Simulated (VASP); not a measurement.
Runs of VASP 6.6.1 on I. The structure is that of space group Im-3m (No. 229), or close to it. The cells are those of the table. 

```tsv
cell	gap on the mesh (eV)	pressure (GPa)
a = 3.673 Å, angles 109.5°, 1 atom	none	(a)
a = 3.602 Å, angles 109.5°, 1 atom	none	0.0
a = 3.650 Å, angles 109.5°, 1 atom	none	-0.8
a = 3.626 Å, angles 109.5°, 1 atom	none	-0.5
```

Alike in all rows: task single point; level PBE; potentials or basis VASP PAW PBE potentials, release 64 (I); no spin polarisation; k mesh 37 × 37 × 37; cutoff (eV) 520; smearing fermi-dirac 0.0612256 eV.

Problem. Estimate the missing entries.

Solution. (a) -1.2.

Caveats: spin-orbit coupling is left out, which moves the levels of the heavy elements; an odd number of electrons without spin polarisation forces a metal; a magnetic or distorted state may lie lower.

A k mesh can miss the band edges, and the runs leave out spin-orbit coupling on I.

A gap of «none» marks levels without a gap at the run's occupations.

Cost: 4 timed runs behind this (PBE single point) needed 2.5 to 3.9 min of wall time each, on one MPI rank of AMD EPYC 9R45 (Zen 5) or virtual AMD Turin. Launch command: `mpirun -np 1 vasp_std > vasp.out`. The hosts were shared with other jobs.
